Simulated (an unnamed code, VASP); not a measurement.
# One calculation of V, two programs

```
V
1.0
     2.61542    0.00000    0.00000
    -1.30771    2.26502    0.00000
     0.00000    0.00000    4.68063
V
2
Direct
  0.33333 0.66667 0.75000
  0.66667 0.33333 0.25000
```

Alike in both runs: functional PBE; k mesh 8 × 8 × 4; occupations gaussian, width 0.05 eV; collinear spin.

The unnamed code relaxed the structure, and its values are those at the end. VASP's run is a single point on that final structure, the one shown.

|  | VASP | unnamed code |
| --- | --- | --- |
| version | VASP 6.6.1 | unnamed code |
| potentials or method | VASP PAW PBE potentials, release 64 (V_sv) | scalar-relativistic, plane waves, PAW |
| plane-wave cutoff (eV) | 500 | 420 |
| valence electrons in the cell | 26 | 26 |

The unnamed code gave:

| Quantity | Value |
| --- | --- |
| gap on the k mesh at the Fermi level (eV) | none |
| pressure (GPa) | -0.1 |
| net moment per atom (μB) | 0.00 |

**Question.** What did VASP give for the same quantities?

**Answer.** gap on the k mesh at the Fermi level (eV): none; pressure (GPa): 0.0; net moment per atom (μB): 0.00.

A gap of «none» marks a metal or a gap that the smearing closes. The functional is the same, so the differences come from potentials, cutoffs and numerics. The unnamed code's warnings: seeded moment not kept.
